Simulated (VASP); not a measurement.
A run of VASP 6.6.1 is set up as follows.

The input POSCAR:

```
HfMo
1.0
    3.3110581779      0.0000000000      0.0000000000
    0.0000000000      3.3110581779      0.0000000000
    0.0000000000      0.0000000000      3.3110581779
Hf Mo
1 1
Direct
    0.0000000000      0.0000000000      0.0000000000
    0.5000000000      0.5000000000      0.5000000000
```

File INCAR.step1:

```
SYSTEM = HfMo
PREC = Accurate
ENCUT = 520
ISMEAR = 0
SIGMA = 0.1
LREAL = .FALSE.
LASPH = .TRUE.
NELM = 100
NBANDS = 19
GGA = PE
ALGO = Normal
EDIFF = 1E-4
LWAVE = .TRUE.
LCHARG = .FALSE.
```

File INCAR.step2:

```
SYSTEM = HfMo
PREC = Accurate
ENCUT = 520
EDIFF = 1E-6
ISMEAR = 0
SIGMA = 0.1
LREAL = .FALSE.
LASPH = .TRUE.
NELM = 100
ALGO = Normal
ISIF = 2
LWAVE = .FALSE.
LCHARG = .TRUE.
METAGGA = R2SCAN
LMIXTAU = .TRUE.
LELF = .TRUE.
LVHAR = .TRUE.
NBANDS = 19
ISTART = 1
```

The input KPOINTS:

```
regular mesh
0
G
  6 6 6
  0 0 0
```

Potentials or basis: VASP PAW PBE potentials, release 64 (Hf_pv, Mo_sv).

Launch:

```console
$ cat potpaw_PBE.64/Hf_pv/POTCAR potpaw_PBE.64/Mo_sv/POTCAR > POTCAR
$ cp INCAR.step1 INCAR
$ mpirun -np 1 vasp_std > vasp.out
$ cp INCAR.step2 INCAR
$ mpirun -np 1 vasp_std > vasp.out
```

(1) What does it give for the pressure?

(2) Predict the band gap on the k mesh.

## Answers

(1) -0.7 GPa.

(2) zero (bands 12 and 13 overlap by 2.84 eV).

Caveat: the PAW data sets were made with another functional, which shifts forces and pressure a little; spin-orbit coupling is left out, which moves the levels of the heavy elements.

Timing: the r2SCAN single point behind this (2 atoms in its input) needed 37 s of wall time on one MPI rank of Intel Xeon 8481C. The host was shared, so the time is rough.
